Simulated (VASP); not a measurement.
# SnSe2: single point with PBE+D3(BJ)

Crystal: SnSe2.

```xyz
3
Lattice="3.8400 0.0000 0.0000 -1.9200 3.3256 0.0000 0.0000 0.0000 6.0088" Properties=species:S:1:pos:R:3 pbc="T T T"
Se    0.0000    0.0000    1.4108
Se    1.9200    1.1085    4.5980
Sn    0.0000    2.2170    3.0044
```

- Program: VASP 6.6.1
- Task: single point
- Functional: PBE
- Dispersion: D3(BJ)
- Potentials or basis: VASP PAW PBE potentials, release 64 (Se, Sn_d)
- Cutoff: 500 eV
- k mesh: 12 × 12 × 8
- Occupations: gaussian, width 0.01 eV
- Spin: no spin polarisation

```yaml
Pressure: 0.1 GPa
Largest_force: 0.014 eV/Å
Band_gap_on_the_k_mesh: 0.37 eV (least direct gap 0.81 eV)
Dispersion_energy_per_atom: -0.364 eV
```

Forces in eV/Å, atoms in the order of the input:
```
Se   0.000  0.000 -0.014
Se   0.000  0.000  0.014
Sn   0.000  0.000  0.000
```

Levels at points of the mesh, in eV from the valence-band top:
```tsv
k point	band 10	band 11	band 12	band 13	band 14	band 15	band 16	band 17
(0.00, 0.00, 0.00)	-0.75	-0.58	-0.58	-0.14	0.67	2.89	4.46	4.46
(0.50, 0.00, 0.00)	-3.26	-2.69	-1.70	-0.40	1.08	3.47	4.87	4.98
(0.00, 0.00, 0.50)	-0.91	-0.91	-0.32	-0.32	2.36	2.75	4.07	4.07
(0.50, 0.00, 0.50)	-2.40	-2.08	-1.13	-1.01	0.59	3.88	4.50	5.71
```

It took 3.1 min on 1 thread of Oxide Virtual Turin-like Processor, on a shared host, peak memory 0.29 GiB.

Caveat: semilocal functionals underestimate gaps, and a narrow one can read as zero; spin-orbit coupling is left out, which moves the levels of the heavy elements. A k mesh can miss the band edges.
